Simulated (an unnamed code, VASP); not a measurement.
**Two plane-wave programs on KF**

```
K F
1.0
     0.00000    2.67350    2.67350
     2.67350    0.00000    2.67350
     2.67350    2.67350    0.00000
K F
1 1
Direct
  0.00000 0.00000 0.00000
  0.50000 0.50000 0.50000
```

Alike in both runs: task single point; functional PBE; k mesh 12 × 12 × 12; occupations gaussian, width 0.05 eV; no spin polarisation.

|  | VASP | unnamed code |
| --- | --- | --- |
| version | VASP 6.6.1 | unnamed code |
| potentials or method | VASP PAW PBE potentials, release 64 (K_sv, F) | scalar-relativistic, plane waves, PAW |
| plane-wave cutoff (eV) | 520 | 420 |
| valence electrons in the cell | 16 | 16 |

The unnamed code gave:

* gap on the k mesh at the Fermi level (eV): 6.17
* least direct gap on the mesh (eV): 6.17
* pressure (GPa): 1.3

What did VASP give for the same quantities?

gap on the k mesh at the Fermi level (eV): 6.16; least direct gap on the mesh (eV): 6.16; pressure (GPa): 1.4.

Cost of the runs:

|  | VASP | unnamed code |
| --- | --- | --- |
| wall time | not given | 0.97 s |
| run on | 1 core | 4 threads |
| processor | Intel Xeon Platinum 8259CL (Skylake/Cascade Lake) | Arm Neoverse N1 |
| launch command | `mpirun -np 1 vasp_std > vasp.out` | `dft run input.yaml --threads 4 --pin off --max-ram 9216MiB --backend cpu --events-out ev --progress --plain --runs-dir out` |

Each run was timed once on a shared host, so it is rough. A run may also have computed things that aren't shown. The unnamed code was a development build.
